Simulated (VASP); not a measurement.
# Li16H15 (a cell with a defect) in VASP: notebook

Li16H15 (a cell with a defect) is run at these levels: PBEsol, PBEsol+D4; tasks: single point.

Everything below comes from runs of VASP 6.6.1. Logs are shortened: lines on timing, memory, paths and dates and some standing lists are left out, and cuts for length are marked.

### 1 The cell of the first run

The cell holds a defect, 31 atoms: a = 7.960 Å, b = 7.960 Å, c = 3.980 Å, α = 90.00°, β = 90.00°, γ = 90.00°.

### 2 Single point, PBEsol, collinear spin

INCAR reads:

```
ALGO = Normal
EDIFF = 1E-6
ENCUT = 520
GGA = PS
ISIF = 2
ISMEAR = -1
ISPIN = 2
LASPH = True
LCHARG = False
LORBIT = 11
LREAL = Auto
LWAVE = False
MAGMOM = 0 0 0 0 0 0 0 0 0 0 0 0 0 0 0 0 0 0 0.6 0 0 0 0 0 0.6 0 0.6 0 0 0.6 0.6
NBANDS = 56
NELM = 150
PREC = Accurate
SIGMA = 0.05
```

KPOINTS reads:

```
Automatic mesh
0
Gamma
  2 2 2
  0.5 0.5 0.5
```

POSCAR reads:

```
Li16H15
1.0
    7.9599380000      0.0000000000      0.0000000000
    0.0000000000      7.9599380000      0.0000000000
    0.0000000000      0.0000000000      3.9799690000
H Li
15 16
Direct
    0.2496830000      0.0035820000      0.9840490000
    0.2448850000      0.5083040000      0.9873330000
    0.7500260000      0.9950020000      0.0134750000
    0.7370890000      0.4978380000      0.0008270000
    0.0102760000      0.2346180000      0.9773660000
    0.9923130000      0.7527950000      0.9946200000
    0.4975140000      0.2372690000      0.9617960000
    0.5102750000      0.7596570000      0.9813090000
    0.0045730000      0.9832370000      0.4789440000
    0.9994970000      0.4971760000      0.5219780000
    0.4938710000      0.9978390000      0.5172040000
    0.2621680000      0.2437620000      0.5019720000
    0.2455050000      0.7566470000      0.5045520000
    0.7606760000      0.2418480000      0.4929330000
    0.7633210000      0.7464300000      0.5111390000
    0.0088540000      0.0082880000      0.9993760000
    0.0081080000      0.5111510000      0.9713280000
    0.5109370000      0.0018640000      0.0059450000
    0.4921430000      0.5062180000      0.0021190000
    0.2605790000      0.2562210000      0.9720100000
    0.2453720000      0.7507200000      0.9884270000
    0.7540590000      0.2576310000      0.0022820000
    0.7374770000      0.7634990000      0.0204600000
    0.2562630000      0.0084620000      0.4853760000
    0.2544850000      0.4938650000      0.4922020000
    0.7396560000      0.0019840000      0.4993240000
    0.7606140000      0.4920570000      0.4983570000
    0.9871290000      0.2443330000      0.5136300000
    0.9967160000      0.7398750000      0.4674880000
    0.4953830000      0.2563970000      0.4710600000
    0.4935800000      0.7664290000      0.4761480000
```

Potentials or basis: VASP PAW PBE potentials, release 64 (H, Li_sv).

Run with:

```
cat potpaw_PBE.64/H/POTCAR potpaw_PBE.64/Li_sv/POTCAR > POTCAR
mpirun -np 1 vasp_std > vasp.out
```

OUTCAR:

```text
EDIFF = 1E-6
   ENCUT = 520
   GGA = PS
   ISIF = 2
   ISMEAR = -1
   ISPIN = 2
   LASPH = True
   LORBIT = 11
   LREAL = Auto
   NELM = 150
   PREC = Accurate

 ion  position               nearest neighbor table
   1  0.250  0.004  0.984-
   2  0.245  0.508  0.987-
   3  0.750  0.995  0.013-
   4  0.737  0.498  0.001-
   5  0.010  0.235  0.977-
   6  0.992  0.753  0.995-
[... 23 lines left out ...]
  30  0.495  0.256  0.471-
  31  0.494  0.766  0.476-

  LATTYP: Found a simple tetragonal cell.
 ALAT       =     7.9599380000
 C/A-ratio  =     0.5000000000

  Lattice vectors:

 A1 = (   7.9599380000,   0.0000000000,   0.0000000000)
 A2 = (   0.0000000000,   7.9599380000,   0.0000000000)
 A3 = (   0.0000000000,   0.0000000000,   3.9799690000)

Analysis of symmetry for initial positions (statically):
=====================================================================
 Subroutine PRICEL returns:
 Original cell was already a primitive cell.

 Routine SETGRP: Setting up the symmetry group for a
 simple tetragonal supercell.

 Subroutine GETGRP returns: Found  1 space group operations
 (whereof  1 operations were pure point group operations)
 out of a pool of 16 trial point group operations.

The static configuration has the point symmetry C_1 .

Analysis of symmetry for dynamics (positions and initial velocities):
=====================================================================
 Subroutine PRICEL returns:
 Original cell was already a primitive cell.

 Routine SETGRP: Setting up the symmetry group for a
 simple tetragonal supercell.

 Subroutine GETGRP returns: Found  1 space group operations
 (whereof  1 operations were pure point group operations)
 out of a pool of 16 trial point group operations.

The dynamic configuration has the point symmetry C_1 .

Analysis of structural, dynamic, and magnetic symmetry:
=====================================================================
 Subroutine PRICEL returns:
 Original cell was already a primitive cell.

 Routine SETGRP: Setting up the symmetry group for a
 simple tetragonal supercell.

 Subroutine GETGRP returns: Found  1 space group operations
 (whereof  1 operations were pure point group operations)
 out of a pool of 16 trial point group operations.

[... 169 lines left out ...]
  energy-cutoff  :      520.00
  volume of cell :      252.17
 maximum number of plane-waves:      6786
   NGX = 29   NGY = 29   NGZ = 15

 number of electron      62.9999988 magnetization       0.9995283

 Free energy of the ion-electron system (eV)
  ---------------------------------------------------
  ext. energy  EPLUGINS =         0.00000000
  ---------------------------------------------------
  free energy    TOTEN  =       -93.14787897 eV

  energy without entropy =      -93.14787403  energy(sigma->0) =      -93.14787650

 E-fermi :   2.2190     XC(G=0):  -8.6004

 val. band max:        1.6063404790   @ k =   0.2500   0.2500   0.2500
 cond. band min:       2.8264572100   @ k =  -0.2500  -0.2500   0.2500
 fundamental gap:      1.2201167310
 Fermi energy:         2.2190337304

 spin component 1

 k-point     1 :       0.2500    0.2500    0.2500
  band No.  band energies     occupation
      1     -43.7248      1.00000
      2     -43.6689      1.00000
      3     -43.6019      1.00000
      4     -43.5481      1.00000
      5     -43.5262      1.00000
      6     -43.5056      1.00000
[... 173 lines left out ...]
     42       6.2037      0.00000
     43       7.1231      0.00000
 Fermi energy:         2.2190337304

 spin component 2

 k-point     1 :       0.2500    0.2500    0.2500
  band No.  band energies     occupation
      1     -43.6525      1.00000
      2     -43.6237      1.00000
      3     -43.5591      1.00000
      4     -43.5429      1.00000
      5     -43.5214      1.00000
      6     -43.4771      1.00000
[... 173 lines left out ...]
     42       6.3817      0.00000
     43       7.2059      0.00000
 [bands above 43 left out]

------------------------ aborting loop because EDIFF is reached ----------------------------------------

  FORCE on cell =-STRESS in cart. coord.  units (eV):
  Direction    XX          YY          ZZ          XY          YZ          ZX
  --------------------------------------------------------------------------------------
  -------------------------------------------------------------------------------------
  Total        0.2063899      0.0165340      0.3220545      0.0083724     -0.0105244      0.0848379
  in kB        1.3112939      0.1050483      2.0461663      0.0531939     -0.0668665      0.5390160
  external PRESSURE =       1.1541695 kB  Pullay stress =       0.0000000 kB

 VOLUME and BASIS-vectors are now :
 -----------------------------------------------------------------------------
  energy-cutoff  :      520.00
  volume of cell :      252.17
      direct lattice vectors                 reciprocal lattice vectors
     7.959938000  0.000000000  0.000000000     0.125629119  0.000000000  0.000000000
     0.000000000  7.959938000  0.000000000     0.000000000  0.125629119  0.000000000
     0.000000000  0.000000000  3.979969000     0.000000000  0.000000000  0.251258238

 POSITION                                       TOTAL-FORCE (eV/Angst)
 -----------------------------------------------------------------------------------
      1.98746      0.02851      3.91648         0.171868     -0.043972      0.100742
      1.94927      4.04607      3.92955         0.228716     -0.190608      0.073501
      5.97016      7.92015      0.05363        -0.041238      0.255577     -0.113929
      5.86718      3.96276      0.00329         0.194942     -0.049915      0.005972
      0.08180      1.86754      3.88989        -0.191466      0.472413      0.226272
      7.89875      5.99220      3.95856         0.160083     -0.156632     -0.047259
[... 23 lines left out ...]
      3.94322      2.04090      1.87480         0.234887     -0.428619      0.218620
      3.92887      6.10073      1.89505         0.092706     -0.175539      0.315501
 -----------------------------------------------------------------------------------
    total drift:                                0.005342     -0.004990      0.004113

  FREE ENERGIE OF THE ION-ELECTRON SYSTEM (eV)
  ---------------------------------------------------
  free  energy   TOTEN  =       -93.1478789687 eV

  energy  without entropy=      -93.1478740322  energy(sigma->0) =      -93.14787650

 total charge

# of ion       s       p       d       tot
------------------------------------------
    1        0.525   0.002   0.000   0.527
    2        0.533   0.003   0.000   0.535
    3        0.532   0.002   0.000   0.535
    4        0.521   0.002   0.000   0.523
    5        0.530   0.002   0.000   0.532
    6        0.526   0.002   0.000   0.529
[... 23 lines left out ...]
   30        2.024   0.077   0.000   2.101
   31        2.024   0.076   0.000   2.100
--------------------------------------------------
tot         40.301   1.244   0.000  41.545

 magnetization (x)

# of ion       s       p       d       tot
------------------------------------------
    1        0.001   0.000   0.000   0.001
    2       -0.001   0.001   0.000  -0.000
    3        0.001   0.000   0.000   0.001
    4       -0.001   0.001   0.000  -0.000
    5        0.001   0.000   0.000   0.001
    6        0.001   0.000   0.000   0.001
[... 23 lines left out ...]
   30        0.006   0.017   0.000   0.023
   31        0.004   0.011   0.000   0.015
--------------------------------------------------
tot          0.035   0.105   0.000   0.140
```

stdout:

```text
POSCAR found type information on POSCAR H Li
 POSCAR found :  2 types and      31 ions
 scaLAPACK will be used
 -----------------------------------------------------------------------------
|                                                                             |
|                                                                             |
|     You enforced a specific xc type in the INCAR file but a different       |
|     I HOPE YOU KNOW WHAT YOU ARE DOING!                                     |
|                                                                             |
 -----------------------------------------------------------------------------

 LDA part: xc-table for (Slater+PW92), standard interpolation
 POSCAR, INCAR and KPOINTS ok, starting setup
 FFT: planning ... GRIDC
 FFT: planning ... GRID_SOFT
 FFT: planning ... GRID
 WAVECAR not read
 entering main loop
```

Wall time 2.9 min (1 thread of Intel Xeon Platinum 8488C (Sapphire Rapids), shared host); peak memory 0.41 GiB.

What came out:

- Free energy: -93.1479 eV
- Largest force: 0.714 eV/Å
- Band gap on the k mesh: 1.22 eV
- Net moment: 1.00 μB per cell
- Site moments: H +0.00, -0.00 (each value once); Li +0.00, +0.04, +0.02, +0.01 (each value once) μB
- Valence electrons inside the program's atomic spheres: H 0.53, 0.54, 0.52 (each value once); Li 2.10, 2.09 (each value once)

Forces on the atoms (eV/Å):
```
H    0.172 -0.044  0.101
H    0.229 -0.191  0.074
H   -0.041  0.256 -0.114
H    0.195 -0.050  0.006
H   -0.191  0.472  0.226
H    0.160 -0.157 -0.047
H    0.140  0.386  0.289
H   -0.383 -0.176  0.160
H   -0.070  0.402  0.153
H    0.106 -0.110 -0.413
H    0.239  0.154 -0.282
H   -0.167  0.316 -0.234
H    0.176 -0.247 -0.204
H   -0.341  0.183  0.015
H   -0.457  0.030 -0.123
Li  -0.141 -0.447 -0.105
Li  -0.262 -0.166  0.369
Li  -0.370  0.051 -0.211
Li   0.274  0.063 -0.222
Li  -0.219 -0.243  0.208
Li   0.046  0.247 -0.013
Li  -0.108 -0.196 -0.106
Li   0.492 -0.416 -0.310
Li  -0.284 -0.214  0.084
Li  -0.413  0.216 -0.024
Li   0.396 -0.134  0.120
Li  -0.119  0.318  0.027
Li   0.541 -0.095 -0.300
Li   0.074  0.397  0.344
Li   0.235 -0.429  0.219
Li   0.093 -0.176  0.316
```

Levels at points of the mesh, in eV from the valence-band top:
Spin up:
```
           k point  band 29  band 30  band 31  band 32  band 33  band 34  band 35  band 36
(0.25, 0.25, 0.25)    -2.65    -2.31    -2.16     0.00     2.67     2.83     3.15     3.33
```
Spin down:
| k point | band 29 | band 30 | band 31 | band 32 | band 33 | band 34 |
| --- | --- | --- | --- | --- | --- | --- |
| (0.25, 0.25, 0.25) | -2.62 | -2.27 | -2.13 | 1.26 | 2.82 | 3.02 |

Caveat: the k points lie up to 0.79 Å⁻¹ apart; the cutoff is under 1.25 times the usual one of these potentials, so pressure, stress and relaxed cells hold a basis-set (Pulay) error; the PAW data sets were made with another functional, which shifts forces and pressure a little.

### 3 Single point, PBEsol, collinear spin

INCAR reads:

```
PREC = Accurate
ENCUT = 520
EDIFF = 1E-6
ISMEAR = 1
SIGMA = 0.05
LREAL = Auto
LASPH = T
NELM = 150
ALGO = Normal
ISIF = 2
LWAVE = F
LCHARG = F
ISPIN = 2
MAGMOM = 0 0 0 0 0 0 0 0 0 0 0 0 0 0 0 0 0 0 0.6 0 0 0 0 0 0.6 0 0.6 0 0 0.6 0.6
LORBIT = 11
GGA = PS
NBANDS = 56
```

KPOINTS is that of step 2.

POSCAR is that of step 2.

Potentials or basis: VASP PAW PBE potentials, release 64 (H, Li_sv).

Run with:

```
cat potpaw_PBE.64/H/POTCAR potpaw_PBE.64/Li_sv/POTCAR > POTCAR
mpirun -np 1 vasp_std > vasp.out
```

It took 3 min on 1 thread of Intel Xeon Platinum 8488C (Sapphire Rapids), shared host; peak memory 0.41 GiB.

Results (log left out):

| Item | Value |
| --- | --- |
| Free energy | -93.1466 eV |
| Largest force | 0.714 eV/Å |
| Band gap on the k mesh | 1.22 eV |
| Net moment | 1.00 μB per cell |
| Site moments | H +0.00, -0.00 (each value once); Li +0.00, +0.04, +0.02, +0.01 (each value once) μB |
| Valence electrons inside the program's atomic spheres | H 0.53, 0.54, 0.52 (each value once); Li 2.10, 2.09 (each value once) |

Forces on the atoms (eV/Å):
```
H    0.172 -0.044  0.101
H    0.229 -0.191  0.073
H   -0.041  0.255 -0.114
H    0.195 -0.050  0.007
H   -0.191  0.473  0.226
H    0.160 -0.157 -0.047
H    0.140  0.386  0.289
H   -0.384 -0.176  0.161
H   -0.070  0.402  0.153
H    0.106 -0.111 -0.413
H    0.239  0.154 -0.282
H   -0.167  0.317 -0.233
H    0.176 -0.247 -0.204
H   -0.341  0.183  0.015
H   -0.457  0.030 -0.124
Li  -0.141 -0.447 -0.105
Li  -0.262 -0.166  0.369
Li  -0.370  0.051 -0.211
Li   0.274  0.063 -0.223
Li  -0.219 -0.243  0.207
Li   0.046  0.247 -0.013
Li  -0.108 -0.196 -0.105
Li   0.492 -0.416 -0.309
Li  -0.284 -0.214  0.084
Li  -0.413  0.216 -0.024
Li   0.396 -0.134  0.119
Li  -0.119  0.318  0.026
Li   0.541 -0.095 -0.300
Li   0.075  0.397  0.344
Li   0.235 -0.429  0.219
Li   0.093 -0.175  0.315
```

Levels at points of the mesh, in eV from the valence-band top:
Spin up:
| k point | band 30 | band 31 | band 32 | band 33 | band 34 | band 35 |
| --- | --- | --- | --- | --- | --- | --- |
| (0.25, 0.25, 0.25) | -2.31 | -2.16 | 0.00 | 2.67 | 2.83 | 3.15 |
Spin down:
```csv
k point,band 27,band 28,band 29,band 30,band 31,band 32,band 33,band 34,band 35,band 36
"(0.25, 0.25, 0.25)",-3.06,-2.81,-2.62,-2.27,-2.13,1.26,2.82,3.02,3.26,3.48
```

Caveat: the k points lie up to 0.79 Å⁻¹ apart; the cutoff is under 1.25 times the usual one of these potentials, so pressure, stress and relaxed cells hold a basis-set (Pulay) error; the PAW data sets were made with another functional, which shifts forces and pressure a little.

(Continued in part 2 of 2.)
